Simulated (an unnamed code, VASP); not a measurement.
# Zn: VASP beside the unnamed code

```
Zn
1.0
     0.00000    2.65886    2.65886
     2.65886    0.00000    2.65886
     2.65886    2.65886    0.00000
Zn
2
Direct
  0.12500 0.12500 0.12500
  0.87500 0.87500 0.87500
```

Alike in both runs: task single point; functional LDA; k mesh 11 × 11 × 11; occupations fermi-dirac, width 0.1 eV; no spin polarisation.

```csv
,VASP,unnamed code
version,VASP 6.6.1,unnamed code
potentials or method,"VASP PAW LDA potentials, release 64 (Zn), cutoff 520 eV","plane waves (420 eV) with PAW, scalar-relativistic"
valence electrons in the cell,24,24
```

The unnamed code gave:

```
pressure (GPa) : 7.6
```

Question: Estimate VASP's values.

Answer: Pressure (GPa): 8.2.

LDA's correlation is that of Perdew and Zunger in VASP and of Perdew and Wang (1992) in the unnamed code.

Run times:

|  | VASP | unnamed code |
| --- | --- | --- |
| wall time | not given | 0.61 s |
| run on | 1 core | 2 threads |
| processor | Intel Xeon Platinum 8259CL (Skylake/Cascade Lake) | AMD EPYC 9R45 (Zen 5) |
| launch command | `mpirun -np 1 vasp_std > vasp.out` | `dft run input.yaml --threads 2 --pin off --max-ram 5120MiB --backend cpu --events-out ev --progress --plain --runs-dir out` |

Each run was timed once on a host shared with other jobs, which can slow it. A run may also have computed things that aren't shown. The unnamed code was a development build.
